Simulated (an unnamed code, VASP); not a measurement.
**Si in VASP and in the unnamed code**

```
Si
1.0
     4.06525    0.00000    0.00000
    -2.03262    3.52062    0.00000
     0.00000    0.00000    2.61891
Si
2
Direct
  0.33333 0.66667 0.50000
  0.66667 0.33333 0.50000
```

Alike in both runs: task single point; functional HSE06; k mesh 4 × 4 × 5; occupations fermi-dirac, width 0.05 eV; no spin polarisation.

|  | VASP | unnamed code |
| --- | --- | --- |
| version | VASP 6.6.1 | unnamed code |
| potentials or method | VASP PAW PBE potentials, release 64 (Si) | unnamed-code PAW |
| plane-wave cutoff (eV) | 520 | 420 |
| valence electrons in the cell | 8 | 8 |

The unnamed code gave:

```
gap on the k mesh at the Fermi level (eV)                     : none
pressure (GPa)                                                : 1.3
traceless stress, the component that is largest in VASP (GPa) : -9.41
```

Problem. Estimate VASP's values.

Solution. gap on the k mesh at the Fermi level (eV): none; pressure (GPa): 0.9; traceless stress, the component that is largest in VASP (GPa): -9.32.

A gap of «none» marks a metal or a gap that the smearing closes.

The k mesh is coarse, so the values compare programs but aren't converged.

How long it took:

- unnamed code: 5.2 s of wall time on 2 threads of an Intel Xeon at 2.7 GHz, started by `dft run input.yaml --threads 2 --pin off --max-ram 5632MiB --backend cpu --events-out ev --progress --plain --runs-dir out`.

Each time is that of a single run on a shared host, so it is rough. A time includes anything else that the run computed. The unnamed code was a development build. These times show the scale of the cost.
